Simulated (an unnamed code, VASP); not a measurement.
# YAlSe3: VASP beside the unnamed code

File INCAR:

```
ALGO = Normal
EDIFF = 1E-7
EDIFFG = -0.01
ENCUT = 500
GGA = PE
GGA_COMPAT = False
IBRION = 2
ISIF = 3
ISMEAR = 0
LASPH = True
LCHARG = False
LREAL = False
LWAVE = False
NELM = 120
NELMIN = 4
NSW = 100
PREC = Accurate
SIGMA = 0.1
```

The input KPOINTS:

```
k-points
0
Gamma
  10 10 4
```

Contents of POSCAR:

```
YAlSe3
1.0
    3.7317021257      0.0000000000      0.0000000000
    0.0000000000      3.7317021257      0.0000000000
    0.0000000000      0.0000000000     10.0618706904
Y Al Se
1 1 3
Direct
    0.5000000000      0.5000000000      0.0000000000
    0.5000000000      0.5000000000      0.5000000000
    0.5000000000      0.5000000000      0.2566703302
    0.5000000000      0.5000000000      0.7433296698
    0.0000000000      0.0000000000      0.5000000000
```

Input for the unnamed code:

```yaml
crystal:
  lattice:
    - [3.7317021257, 0.0, 0.0]
    - [0.0, 3.7317021257, 0.0]
    - [0.0, 0.0, 10.0618706904]
  atoms:
    - { symbol: "Y", position: [0.5, 0.5, 0.0] }
    - { symbol: Al, position: [0.5, 0.5, 0.5] }
    - { symbol: Se, position: [0.5, 0.5, 0.2566703302] }
    - { symbol: Se, position: [0.5, 0.5, 0.7433296698] }
    - { symbol: Se, position: [0.0, 0.0, 0.5] }
basis:
  ecutwfc: 420
kpoints:
  mp_grid: { grid: [10, 10, 4] }
hamiltonian:
  xc: pbe
scf:
  occupations: { method: gaussian, width: 0.1 }
output:
  forces: true
  stress: true
  eigenvalues: true
  write_density: true
  write_potential: true
  elf: true
  volumetric_format: npy
relax:
  adjacent_minimum: "off"
  f_tol: 0.01
  max_steps: 80
  cell: { stress_tol: 0.05 }
```

Alike in both runs: task relaxation of cell and atoms; functional PBE; k mesh 10 × 10 × 4; occupations gaussian, width 0.1 eV; no spin polarisation.

|  | VASP | unnamed code |
| --- | --- | --- |
| version | VASP 6.6.1 | unnamed code |
| potentials or method | VASP PAW PBE potentials, release 64 (Y_sv, Al, Se) | scalar-relativistic, plane waves, PAW |
| plane-wave cutoff (eV) | 500 | 420 |
| valence electrons in the cell | 32 | 62 |

VASP gave:

| Item | Value |
| --- | --- |
| gap on the k mesh at the Fermi level, each at its own relaxed structure (eV) | none |
| relaxed volume (Å³/atom) | 27.98 |
| relaxed length of the cell vector where the two differ most in proportion (Å) | 10.061 |

Q: Which values does the unnamed code return?

A: gap on the k mesh at the Fermi level, each at its own relaxed structure (eV): none; relaxed volume (Å³/atom): 27.97; relaxed length of the cell vector where the two differ most in proportion (Å): 10.058.

A gap of «none» marks a metal or a gap that the smearing closes. VASP's potentials hold 32 valence electrons a cell and the unnamed code's 62, so a difference there can come from the potentials and not from the codes.

Wall times: PBE cell relaxation in the unnamed code, 75 s on one thread of Intel Xeon Platinum 8259CL (Skylake/Cascade Lake). The hosts were shared with other jobs. The unnamed code was a development build.
